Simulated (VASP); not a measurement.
# HBr (I4/mmm) in VASP: a series of runs

Runs on HBr. Level: LDA. Tasks: vibrations by perturbation theory.

Everything below comes from runs of VASP 6.6.1. Logs are shortened: lines on timing, memory, paths and dates and some standing lists are left out, and cuts for length are marked.

## Step 1: The cell of the first run

Symmetry: I4/mmm, No. 139, tetragonal system. Conventional cell: a = 4.891 Å, b = 4.891 Å, c = 3.332 Å, α = 90.00°, β = 90.00°, γ = 90.00°. Within 2.2 Å of H (site symmetry 4/mmm) lie 2 Br at 1.67 Å. Within 2.2 Å of Br (site symmetry 4/mmm) lie 2 H at 1.67 Å.

## Step 2: Vibrations by perturbation theory, LDA

Input file INCAR:

```
  ALGO = Normal
  EDIFF = 1E-8
  ENCUT = 520
  GGA = CA
  IBRION = 8
  ISIF = 2
  ISMEAR = 0
  LASPH = T
  LCHARG = T
  LEPSILON = T
  LREAL = F
  LWAVE = F
  NELM = 80
  NSW = 1
  PREC = Accurate
  SIGMA = 0.01
```

Input file KPOINTS:

```
k-points
0
Gamma
  10 10 10
```

Input file POSCAR:

```
HBr
1.0
    0.0000000000      3.4587104449      3.4587288748
    1.6660189087      0.0000000000      3.4587288748
    1.6660189087      3.4587104449      0.0000000000
H Br
1 1
Direct
    0.0000000000      0.0000000000      0.0000000000
    0.5000000000      0.5000000000      0.5000000000
```

Potentials or basis: VASP PAW LDA potentials, release 64 (H, Br).

The run is started by

```
$ cat potpaw_LDA.64/H/POTCAR potpaw_LDA.64/Br/POTCAR > POTCAR
$ mpirun -np 1 vasp_std > vasp.out
```

OUTCAR:

```text
EDIFF = 1E-8
   ENCUT = 520
   GGA = CA
   IBRION = 8
   ISIF = 2
   ISMEAR = 0
   LASPH = T
   LEPSILON = T
   LREAL = F
   NELM = 80
   NSW = 1
   PREC = Accurate

 ion  position               nearest neighbor table
   1  0.000  0.000  0.000-   2 1.67   2 1.67
   2  0.500  0.500  0.500-   1 1.67   1 1.67

  LATTYP: Found a face centered orthorhombic cell.
 ALAT       =     3.3320378174
 B/A-ratio  =     2.0760331271
 C/A-ratio  =     2.0760441894

  Lattice vectors:

 A1 = (   0.0000000000,   3.4587104449,   3.4587288748)
 A2 = (   1.6660189087,   0.0000000000,   3.4587288748)
 A3 = (   1.6660189087,   3.4587104449,   0.0000000000)

Analysis of symmetry for initial positions (statically):
=====================================================================
 Subroutine PRICEL returns:
 Original cell was already a primitive cell.

 Routine SETGRP: Setting up the symmetry group for a
 face centered orthorhombic supercell.

 Subroutine GETGRP returns: Found  8 space group operations
 (whereof  8 operations were pure point group operations)
 out of a pool of  8 trial point group operations.

The static configuration has the point symmetry D_2h.

Analysis of symmetry for dynamics (positions and initial velocities):
=====================================================================
 Subroutine PRICEL returns:
 Original cell was already a primitive cell.

 Routine SETGRP: Setting up the symmetry group for a
 face centered orthorhombic supercell.

 Subroutine GETGRP returns: Found  8 space group operations
 (whereof  8 operations were pure point group operations)
 out of a pool of  8 trial point group operations.

The dynamic configuration has the point symmetry D_2h.

 Subroutine INISYM returns: Found  8 space group operations
 (whereof  8 operations are pure point group operations),
 and found     1 'primitive' translations

----------------------------------------------------------------------------------------

                                     Primitive cell

  volume of cell :      39.8603

  direct lattice vectors                    reciprocal lattice vectors
     0.000000000  3.458710445  3.458728875    -0.300116642  0.144562550  0.144561779
     1.666018909  0.000000000  3.458728875     0.300116642 -0.144562550  0.144561779
     1.666018909  3.458710445  0.000000000     0.300116642  0.144562550 -0.144561779

  length of vectors
     4.891368251  3.839065568  3.839048964     0.363134187  0.363134187  0.363134187

  position of ions in fractional coordinates (direct lattice)
     0.000000000  0.000000000  0.000000000
     0.500000000  0.500000000  0.500000000

  ion indices of the primitive-cell ions
   primitive index   ion index
                 1           1
                 2           2

----------------------------------------------------------------------------------------

 KPOINTS: k-points

Automatic generation of k-mesh.
 Grid dimensions read from file:
 generate k-points for:   10   10   10

 Generating k-lattice:

  Cartesian coordinates                     Fractional coordinates (reciprocal lattice)
    -0.030011664  0.014456255  0.014456178     0.100000000 -0.000000000  0.000000000
     0.030011664 -0.014456255  0.014456178    -0.000000000  0.100000000  0.000000000
     0.030011664  0.014456255 -0.014456178     0.000000000  0.000000000  0.100000000

  Length of vectors
     0.036313419  0.036313419  0.036313419

  Shift w.r.t. Gamma in fractional coordinates (k-lattice)
     0.000000000  0.000000000  0.000000000

 Subroutine IBZKPT returns following result:
 ===========================================

 Found    171 irreducible k-points:

[... 367 lines left out ...]

 VOLUME and BASIS-vectors are now :
 -----------------------------------------------------------------------------
  energy-cutoff  :      520.00
  volume of cell :       39.86
      direct lattice vectors                 reciprocal lattice vectors
     0.000000000  3.458710445  3.458728875    -0.300116642  0.144562550  0.144561779
     1.666018909  0.000000000  3.458728875     0.300116642 -0.144562550  0.144561779
     1.666018909  3.458710445  0.000000000     0.300116642  0.144562550 -0.144561779

 POSITION                                       TOTAL-FORCE (eV/Angst)
 -----------------------------------------------------------------------------------
      0.00000      0.00000      0.00000        -0.000000      0.000000     -0.000000
      1.66602      3.45871      3.45873         0.000000     -0.000000      0.000000
 -----------------------------------------------------------------------------------
    total drift:                                0.000000      0.000000      0.000000

  FREE ENERGIE OF THE ION-ELECTRON SYSTEM (eV)
  ---------------------------------------------------
  free  energy   TOTEN  =        -5.5196347172 eV

  energy  without entropy=       -5.5196347172  energy(sigma->0) =       -5.51963472

 HEAD OF MICROSCOPIC STATIC DIELECTRIC TENSOR (INDEPENDENT PARTICLE, excluding Hartree and local field effects)
 ------------------------------------------------------
          37.321382     0.000000     0.000000
          -0.000000     2.953071     0.000000
           0.000000     0.000000     2.953066
 ------------------------------------------------------

 Free energy of the ion-electron system (eV)
  ---------------------------------------------------
  ---------------------------------------------------
  free energy    TOTEN  =        -4.04348958 eV

  energy without entropy =       -4.04348958

------------------------ aborting loop because EDIFF is reached ----------------------------------------

--------------------------------------- Ionic step        2  -------------------------------------------

------------------------ aborting loop because EDIFF is reached ----------------------------------------

--------------------------------------- Ionic step        3  -------------------------------------------

------------------------ aborting loop because EDIFF is reached ----------------------------------------

 PIEZOELECTRIC TENSOR FIELD DIRECTION 3  (e Angst)
 -----------------------------------------------------------------------------
     0.00019  0.00000  0.00000           (  0.00000  0.00000  0.00000)
     0.00000 -0.00056  0.00000           (  0.00000  0.00000  0.00000)
     0.00000  0.00000 -0.00021           (  0.00000  0.00000  0.00000)

 PIEZOELECTRIC TENSOR FIELD DIRECTION 3  (C/m^2)
 -----------------------------------------------------------------------------
     0.00008  0.00000  0.00000
     0.00000 -0.00022  0.00000
     0.00000  0.00000 -0.00008

--------------------------------------- Ionic step        4  -------------------------------------------
[... 17 lines left out ...]
------------------------ aborting loop because EDIFF is reached ----------------------------------------

--------------------------------------- Ionic step        9  -------------------------------------------

 Free energy of the ion-electron system (eV)
  ---------------------------------------------------
  ---------------------------------------------------
  free energy    TOTEN  =        -0.13883460 eV

  energy without entropy =       -0.13883460

------------------------ aborting loop because EDIFF is reached ----------------------------------------

 INTERNAL STRAIN TENSOR  FOR ION    2  DIRECTION 3   (eV/Angst):
 -----------------------------------------------------------------------------
    -0.00296  0.00000  0.00000
     0.00000  0.00451  0.00000
     0.00000  0.00000  0.00367

 MACROSCOPIC STATIC DIELECTRIC TENSOR (including local field effects in DFT)
 ------------------------------------------------------
          35.728698     0.000000     0.000000
           0.000000     2.610438     0.000000
           0.000000     0.000000     2.610428
 ------------------------------------------------------

 PIEZOELECTRIC TENSOR (including local field effects)  for field in x, y, z        (e  Angst)
          XX          YY          ZZ          XY          YZ          ZX
  --------------------------------------------------------------------------------
  x     0.00000     0.00000     0.00000     0.00000     0.00000     0.00000
  y     0.00000     0.00000     0.00000     0.00000     0.00000     0.00000
  z     0.00000     0.00000     0.00000     0.00000     0.00000     0.00000

 PIEZOELECTRIC TENSOR (including local field effects)  for field in x, y, z        (C/m^2)
          XX          YY          ZZ          XY          YZ          ZX
  --------------------------------------------------------------------------------
  x     0.00000     0.00000     0.00000     0.00000     0.00000     0.00000
  y     0.00000     0.00000     0.00000     0.00000     0.00000     0.00000
  z     0.00000     0.00000     0.00000     0.00000     0.00000     0.00000

 BORN EFFECTIVE CHARGES (including local field effects) (in |e|, cummulative output)
 ---------------------------------------------------------------------------------
 ion    1
    1    12.45080     0.00000     0.00000
    2     0.00000     0.21727     0.00000
    3     0.00000     0.00000     0.21727
 ion    2
    1   -12.45080     0.00000     0.00000
    2     0.00000    -0.21727     0.00000
    3     0.00000     0.00000    -0.21727

 INTERNAL STRAIN TENSOR FOR ION    2 for displacements in x,y,z  (eV/Angst):
          X           Y           Z          XY          YZ          ZX
  --------------------------------------------------------------------------------
  x     0.00000     0.00000     0.00000     0.00000     0.00000     0.00000
  y     0.00000     0.00000     0.00000     0.00000     0.00000     0.00000
  z     0.00000     0.00000     0.00000     0.00000     0.00000     0.00000

 SECOND DERIVATIVES (NOT SYMMETRIZED)
 ------------------------------------
               1X          1Y          1Z          2X          2Y          2Z
  1X    14.071998    0.000000    0.000000  -14.071998    0.000000    0.000000
  1Y     0.000000    3.373639    0.000000    0.000000   -3.373639    0.000000
  1Z     0.000000    0.000000    3.373642    0.000000    0.000000   -3.373642
  2X   -14.072217    0.000000    0.000000   14.072217    0.000000    0.000000
  2Y     0.000000   -3.367720    0.000000    0.000000    3.367720    0.000000
  2Z     0.000000    0.000000   -3.367729    0.000000    0.000000    3.367729

 Eigenvectors and eigenvalues of the dynamical matrix
 ----------------------------------------------------

   1 f  =    0.002800 THz     0.017596 2PiTHz    0.093413 cm-1     0.011582 meV
             X         Y         Z           dx          dy          dz
      0.000000  0.000000  0.000000     0.000000    0.111081    0.000000
      1.666019  3.458710  3.458729     0.000000    0.993811    0.000000
[... 21 lines left out ...]
   6 f/i=   59.010513 THz   370.773988 2PiTHz 1968.378835 cm-1   244.047762 meV
             X         Y         Z           dx          dy          dz
      0.000000  0.000000  0.000000     0.993801    0.000000    0.000000
      1.666019  3.458710  3.458729    -0.111178    0.000000    0.000000

--------------------------------------------------------------------------------------------------------

 MACROSCOPIC STATIC DIELECTRIC TENSOR IONIC CONTRIBUTION
 ------------------------------------------------------
           0.000000     0.000000     0.000000
           0.000000     0.000000     0.000000
           0.000000     0.000000     0.000000
 ------------------------------------------------------

 ELASTIC MODULI CONTR FROM IONIC RELAXATION (kBar)
 Direction    XX          YY          ZZ          XY          YZ          ZX
 --------------------------------------------------------------------------------
 XX           0.0000      0.0000      0.0000      0.0000      0.0000      0.0000
 YY           0.0000      0.0000      0.0000      0.0000      0.0000      0.0000
 ZZ           0.0000      0.0000      0.0000      0.0000      0.0000      0.0000
 XY           0.0000      0.0000      0.0000      0.0000      0.0000      0.0000
 YZ           0.0000      0.0000      0.0000      0.0000      0.0000      0.0000
 ZX           0.0000      0.0000      0.0000      0.0000      0.0000      0.0000
 --------------------------------------------------------------------------------

 PIEZOELECTRIC TENSOR IONIC CONTR  for field in x, y, z        (C/m^2)
          XX          YY          ZZ          XY          YZ          ZX
  --------------------------------------------------------------------------------
  x     0.00000     0.00000     0.00000     0.00000     0.00000     0.00000
  y     0.00000     0.00000     0.00000     0.00000     0.00000     0.00000
  z     0.00000     0.00000     0.00000     0.00000     0.00000     0.00000
```

Wall time 14 min (1 thread of Intel Xeon Platinum 8259CL at 2.50GHz (Skylake/Cascade Lake), shared host); peak memory 0.32 GiB.

What came out:

* Electronic dielectric tensor (diagonal): 35.73, 2.61, 2.61
* Born charges (mean of the diagonal): H +4.30; Br -4.30 e
* Highest phonon frequency at Γ, LO-TO splitting left out: 0 cm⁻¹
* Most unstable mode: 1968i cm⁻¹

Phonon frequencies in cm⁻¹ (negative: imaginary):
| q point | frequencies |
| --- | --- |
| (0.000, 0.000, 0.000) | -1968 -964 -964 0 0 0 |

Electronic dielectric tensor:
```
35.73  0.00  0.00
 0.00  2.61  0.00
 0.00  0.00  2.61
```

Born effective charge tensors (e):
atom 1, H
```
12.45  0.00  0.00
 0.00  0.22  0.00
 0.00  0.00  0.22
```
atom 2, Br
```
-12.45   0.00   0.00
  0.00  -0.22   0.00
  0.00   0.00  -0.22
```

Caveat: some modes are imaginary.

[end of part 1 of 2]
